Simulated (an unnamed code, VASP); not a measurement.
# Two plane-wave programs on CsBr

INCAR

```
  PREC = Accurate
  ENCUT = 500
  EDIFF = 1E-6
  ISMEAR = -1
  SIGMA = 0.02
  LREAL = False
  LASPH = True
  NELM = 120
  ALGO = Normal
  ISIF = 2
  LWAVE = False
  LCHARG = False
  GGA = PE
  NBANDS = 15
  GGA_COMPAT = False
```

KPOINTS

```
regular mesh
0
Gamma
  6 6 6
```

Contents of POSCAR:

```
CsBr
1.0
    0.0000000000      3.6569615781      3.7118160017
    3.6569615781      0.0000000000      3.7118160017
    3.6569615781      3.6569615781      0.0000000000
Cs Br
1 1
Direct
    0.0000000000      0.0000000000      0.0000000000
    0.5000000000      0.5000000000      0.5000000000
```

Input for the unnamed code:

```yaml
crystal:
  lattice:
    - [0.0, 3.6569615781, 3.7118160017]
    - [3.6569615781, 0.0, 3.7118160017]
    - [3.6569615781, 3.6569615781, 0.0]
  atoms:
    - { symbol: Cs, position: [0.0, 0.0, 0.0] }
    - { symbol: Br, position: [0.5, 0.5, 0.5] }
kpoints:
  mp_grid: { grid: [6, 6, 6] }
  band_path:
    path:
      - [0.0, 0.0, 0.0]
      - [0.5, 0.0, 0.5]
      - [0.625, 0.25, 0.625]
      - [0.375, 0.375, 0.75]
      - [0.5, 0.5, 0.5]
      - [0.5, 0.25, 0.75]
    npoints: 1
hamiltonian:
  xc: pbe
scf:
  occupations: { method: fermi_dirac, width: 0.02 }
  n_extra_bands: 4
output:
  forces: true
  stress: true
  eigenvalues: true
  write_density: true
  write_potential: true
  elf: true
  volumetric_format: npy
```

Change from the starting cell: uniaxial_z strain +1.5%.

Alike in both runs: task single point; functional PBE; k mesh 6 × 6 × 6; occupations fermi-dirac, width 0.02 eV; no spin polarisation.

|  | VASP | unnamed code |
| --- | --- | --- |
| version | VASP 6.6.1 | unnamed code |
| potentials or method | VASP PAW PBE potentials, release 64 (Cs_sv, Br) | plane waves, PAW |
| plane-wave cutoff (eV) | 500 | 420 |
| valence electrons in the cell | 16 | 16 |

|  | VASP | unnamed code | unnamed code less VASP |
| --- | --- | --- | --- |
| gap on the k mesh at the Fermi level (eV) | 4.29 | 4.30 | +0.010 |
| pressure (GPa) | 0.2 | 0.2 | -0.02 |
| traceless stress, the component that is largest in VASP (GPa) | -0.21 | -0.21 | +0.005 |

The functional is the same, so the differences come from potentials, cutoffs and numerics.

Spin-orbit coupling is off throughout.

How long it took:

- unnamed code: 4.8 s of wall time on 2 threads (processor not recorded), started by `dft run input.yaml --threads 2 --pin off --max-ram 2211MiB --backend cpu --events-out ev --progress --plain --runs-dir out`.

Each run was timed once on a shared host, so it is rough. A run may also have computed things that aren't shown. The unnamed code was a development build. These times show the scale of the cost.
